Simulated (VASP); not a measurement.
# Al18HCl in VASP: a series of runs, part 2 of 2

VASP 6.6.1. The steps go on from the part before.

## 4. Single point, PBE+D3(BJ)

INCAR reads:

```
PREC = Accurate ; ENCUT = 400
EDIFF = 1E-6 ; ISMEAR = 0
SIGMA = 0.15 ; LREAL = F
LASPH = T ; NELM = 120
ALGO = Normal ; ISIF = 2
LWAVE = F ; LCHARG = T
GGA = PE ; IVDW = 12
LELF = T ; LVHAR = T
NBANDS = 47 ; GGA_COMPAT = F
NELMDL = -8
```

KPOINTS reads:

```
Automatic mesh
0
Gamma
  3 2 1
```

POSCAR reads:

```
Al18HCl
1.0
    5.7275650000      0.0000000000      0.0000000000
    4.2956740000      7.4403250000      0.0000000000
    0.0000000000      0.0000000000     15.6765370000
Al Cl H
18 1 1
Direct
    0.1666665958      0.1111111410      0.0637895984
    0.6666666831      0.1111111410      0.0637895984
    0.1666667458      0.4444444295      0.0637895984
    0.6666666585      0.4444444295      0.0637895984
    0.1666666204      0.7777778524      0.0637895984
    0.6666665331      0.7777778524      0.0637895984
   -0.1697098923      0.2210119854      0.2128477737
    0.3302201450      0.2233546250      0.2200675443
   -0.1658281581      0.5562609160      0.2196303941
    0.3299552565      0.5567079395      0.2139189287
   -0.1754753193      0.8925421941      0.2164009819
    0.3355788955      0.8880040858      0.2140507180
    0.0000560977      0.0007031951      0.3642177478
    0.5004092829      0.0057102344      0.4042052782
   -0.0121113046      0.3260704338      0.3644050979
    0.5069319840      0.3369899836      0.3637807253
   -0.0191101923      0.6799184175      0.3674580681
    0.4917419991      0.6709114185      0.3659222697
    0.4432678460      0.0768865607      0.5395847948
    0.0518908309      0.4158455444      0.4475692559
```

Launch:

```sh
$ cat potpaw_PBE.64/Al/POTCAR potpaw_PBE.64/Cl/POTCAR potpaw_PBE.64/H/POTCAR > POTCAR
$ mpirun -np 1 vasp_std > vasp.out
```

Wall time 4.1 min (1 thread of Intel Xeon 8481C, shared host); peak memory 0.55 GiB.

The run converged. Its results:

* Free energy: -74.3477 eV
* Largest force: 0.366 eV/Å
* Band gap on the k mesh: zero (bands 31 and 32 overlap by 0.10 eV)
* Dispersion energy per atom: -0.215 eV

Forces in eV/Å, atoms in the order of the input:
```
Al   0.031 -0.013  0.044
Al  -0.042 -0.005 -0.057
Al   0.039  0.035  0.271
Al  -0.007  0.063  0.104
Al   0.026  0.006  0.045
Al  -0.022 -0.053  0.016
Al  -0.010  0.000 -0.026
Al  -0.011 -0.006  0.005
Al  -0.013  0.011 -0.008
Al  -0.018  0.006  0.016
Al  -0.006  0.003  0.016
Al  -0.010  0.013  0.000
Al   0.004  0.017 -0.022
Al   0.015  0.018 -0.077
Al  -0.089 -0.068 -0.089
Al  -0.033  0.002  0.009
Al  -0.026 -0.013  0.020
Al  -0.045  0.007  0.000
Cl   0.039 -0.242 -0.033
H    0.178  0.218 -0.234
```

Levels at points of the mesh, in eV from the Fermi level:
| k point | band 27 | band 28 | band 29 | band 30 | band 31 | band 32 | band 33 | band 34 | band 35 | band 36 |
| --- | --- | --- | --- | --- | --- | --- | --- | --- | --- | --- |
| (0.00, 0.00, 0.00) | -0.94 | -0.41 | -0.30 | -0.12 | -0.07 | -0.02 | 0.19 | 0.31 | 0.63 | 1.14 |
| (0.00, 0.50, 0.00) | -1.58 | -1.30 | -0.81 | -0.27 | -0.19 | -0.07 | -0.05 | 0.04 | 0.68 | 1.34 |

Caveat: the k points lie up to 0.42 Å⁻¹ apart; there is no dipole correction, which matters where the two faces differ.

## 5. Single point, PBE+D3(BJ)

INCAR reads:

```
PREC = Accurate
ENCUT = 400
EDIFF = 1E-6
ISMEAR = 0
SIGMA = 0.15
LREAL = False
LASPH = True
NELM = 120
ALGO = Normal
ISIF = 2
LWAVE = False
LCHARG = False
GGA = PE
IVDW = 12
NBANDS = 47
GGA_COMPAT = False
NELMDL = -8
```

KPOINTS is that of step 4.

POSCAR reads:

```
Al18HCl
1.0
    5.7275650000      0.0000000000      0.0000000000
    4.2956740000      7.4403250000      0.0000000000
    0.0000000000      0.0000000000     15.6765370000
Al Cl H
18 1 1
Direct
    0.1666665958      0.1111111410      0.0637895984
    0.6666666831      0.1111111410      0.0637895984
    0.1666667458      0.4444444295      0.0637895984
    0.6666666585      0.4444444295      0.0637895984
    0.1666666204      0.7777778524      0.0637895984
    0.6666667077      0.7777778524      0.0637895984
   -0.1658826831      0.2237546075      0.2120859345
    0.3360899891      0.2212522974      0.2137687041
   -0.1647466901      0.5568340093      0.2126566601
    0.3297832717      0.5592900848      0.2117363675
   -0.1717211096      0.8906248047      0.2145124271
    0.3333715449      0.8888672202      0.2113556074
   -0.0048455181      0.0048218324      0.3604840788
    0.4870789664     -0.0069745609      0.3667762210
    0.0043222712      0.3357533441      0.3604000042
    0.5006279001      0.3375261161      0.3608666889
   -0.0019973933      0.6678870883      0.3614071781
    0.5009501308      0.6633917201      0.3620329541
    0.5542036577      0.0459982595      0.5302311346
    0.6553616944      0.1122180819      0.4570570656
```

Launch:

```sh
$ cat potpaw_PBE.64/Al/POTCAR potpaw_PBE.64/Cl/POTCAR potpaw_PBE.64/H/POTCAR > POTCAR
$ mpirun -np 1 vasp_std > vasp.out
```

Wall time 3.9 min (1 thread of Intel Xeon 8481C, shared host); peak memory 0.58 GiB.

Results (log left out):

* Free energy: -73.7391 eV
* Largest force: 0.083 eV/Å
* Band gap on the k mesh: zero (bands 31 and 32 overlap by 0.04 eV)
* Dispersion energy per atom: -0.218 eV

Forces on the atoms (eV/Å):
```
Al  -0.019 -0.026 -0.014
Al  -0.003  0.055  0.062
Al   0.008  0.020  0.001
Al   0.003  0.066 -0.009
Al   0.027 -0.030 -0.019
Al  -0.021 -0.064 -0.039
Al   0.000 -0.002  0.004
Al   0.000 -0.004  0.001
Al   0.004 -0.003  0.002
Al   0.000 -0.006  0.002
Al  -0.007 -0.004 -0.001
Al   0.000  0.002  0.001
Al   0.006 -0.007 -0.007
Al  -0.003  0.013 -0.006
Al   0.003 -0.001 -0.002
Al   0.009  0.005  0.000
Al  -0.005 -0.004 -0.003
Al   0.000  0.002 -0.003
Cl   0.025  0.004 -0.011
H   -0.027 -0.016  0.042
```

Levels at points of the mesh, in eV from the Fermi level:
```tsv
k point	band 27	band 28	band 29	band 30	band 31	band 32	band 33	band 34	band 35	band 36
(0.00, 0.00, 0.00)	-0.47	-0.35	-0.25	-0.10	-0.08	0.04	0.19	0.19	0.77	1.31
(0.00, 0.50, 0.00)	-1.35	-1.24	-0.34	-0.18	-0.09	-0.07	0.01	0.08	1.21	1.40
```

Caveat: the k points lie up to 0.42 Å⁻¹ apart; there is no dipole correction, which matters where the two faces differ.

## 6. Single point, PBE+D3(BJ)

INCAR reads:

```
SYSTEM = Al18HCl
  PREC = Accurate
  ENCUT = 400
  EDIFF = 1E-6
  ISMEAR = 0
  SIGMA = 0.15
  LREAL = .FALSE.
  LASPH = .TRUE.
  NELM = 120
  ALGO = Normal
  ISIF = 2
  LWAVE = .FALSE.
  LCHARG = .FALSE.
  GGA = PE
  IVDW = 12
  NBANDS = 47
  GGA_COMPAT = .FALSE.
  NELMDL = -8
```

KPOINTS reads:

```
Automatic mesh
0
G
  3 2 1
  0 0 0
```

POSCAR reads:

```
Al18HCl
1.0
    5.7275650000      0.0000000000      0.0000000000
    4.2956740000      7.4403250000      0.0000000000
    0.0000000000      0.0000000000     15.6765370000
Al Cl H
18 1 1
Direct
    0.1666665958      0.1111111410      0.0637895984
    0.6666666831      0.1111111410      0.0637895984
    0.1666665712      0.4444444295      0.0637895984
    0.6666666585      0.4444444295      0.0637895984
    0.1666666204      0.7777778524      0.0637895984
    0.6666665331      0.7777778524      0.0637895984
   -0.1689309600      0.2235646964      0.2145181681
    0.3358464291      0.2217744521      0.2126938494
   -0.1687004143      0.5569977118      0.2139503769
    0.3337925111      0.5569709657      0.2152468367
   -0.1760743872      0.8924721702      0.2161254747
    0.3309698209      0.8940070494      0.2164663025
   -0.0167534193      0.0016182089      0.3653692777
    0.5131289757     -0.0101224073      0.4140423998
    0.0442380800      0.2890967800      0.3613998423
    0.4994966191      0.3312177895      0.3677127799
    0.0043747601      0.6785950883      0.3658905663
    0.4902027337      0.6748596331      0.3677171814
    0.4817709857      0.0179611778      0.5519409676
   -0.1321074077      0.5264295578      0.3702132684
```

Potentials or basis: VASP PAW PBE potentials, release 64 (Al, Cl, H).

Launch:

```sh
$ cat potpaw_PBE.64/Al/POTCAR potpaw_PBE.64/Cl/POTCAR potpaw_PBE.64/H/POTCAR > POTCAR
$ mpirun -np 1 vasp_std > vasp.out
```

It took 3.4 min on 1 thread of Intel Xeon 8481C, shared host; peak memory 0.54 GiB.

It converged, with:

| Item | Value |
| --- | --- |
| Free energy | -74.2960 eV |
| Largest force | 0.325 eV/Å |
| Band gap on the k mesh | zero (bands 31 and 32 overlap by 0.13 eV) |
| Dispersion energy per atom | -0.214 eV |

Forces on the atoms (eV/Å):
```
Al  -0.039  0.022 -0.068
Al   0.039  0.052 -0.075
Al  -0.005 -0.080 -0.059
Al  -0.005  0.026  0.018
Al   0.106  0.048  0.102
Al  -0.089 -0.054 -0.004
Al   0.002  0.011 -0.004
Al   0.008  0.008  0.000
Al  -0.004  0.009 -0.013
Al  -0.002  0.006 -0.003
Al  -0.001  0.018 -0.007
Al  -0.002  0.025  0.000
Al   0.011  0.001  0.001
Al   0.004  0.007 -0.023
Al   0.030 -0.015 -0.051
Al  -0.003 -0.016 -0.025
Al  -0.016 -0.005 -0.043
Al  -0.010  0.024 -0.047
Cl   0.002 -0.065 -0.022
H   -0.027 -0.020  0.323
```

Levels at points of the mesh, in eV from the Fermi level:
| k point | band 28 | band 29 | band 30 | band 31 | band 32 | band 33 | band 34 | band 35 |
| --- | --- | --- | --- | --- | --- | --- | --- | --- |
| (0.00, 0.00, 0.00) | -0.48 | -0.30 | -0.21 | -0.10 | 0.03 | 0.28 | 0.33 | 0.75 |
| (0.00, 0.50, 0.00) | -1.25 | -0.63 | -0.27 | -0.23 | -0.11 | -0.09 | 0.03 | 1.19 |

Caveat: the k points lie up to 0.42 Å⁻¹ apart; there is no dipole correction, which matters where the two faces differ.

## 7. The runs side by side

| cell | gap on the mesh (eV) | largest force (eV/Å) |
| --- | --- | --- |
| as given, atomic positions A | none | 0.32 |
| as given, atomic positions B | none | 0.18 |
| as given, atomic positions C | none | 0.37 |
| as given, atomic positions D | none | 0.08 |
| as given, atomic positions E | none | 0.32 |

Alike in all rows: task single point; level PBE+D3(BJ); potentials or basis VASP PAW PBE potentials, release 64 (Al, Cl, H); no spin polarisation; k mesh 3 × 2 × 1; cutoff (eV) 400; smearing gaussian 0.15 eV.

Caveats: all runs use coarse meshes; there is no dipole correction, which matters where the two faces differ.

Total energies depend on the potentials used, so only differences within one code and one set of settings carry meaning.
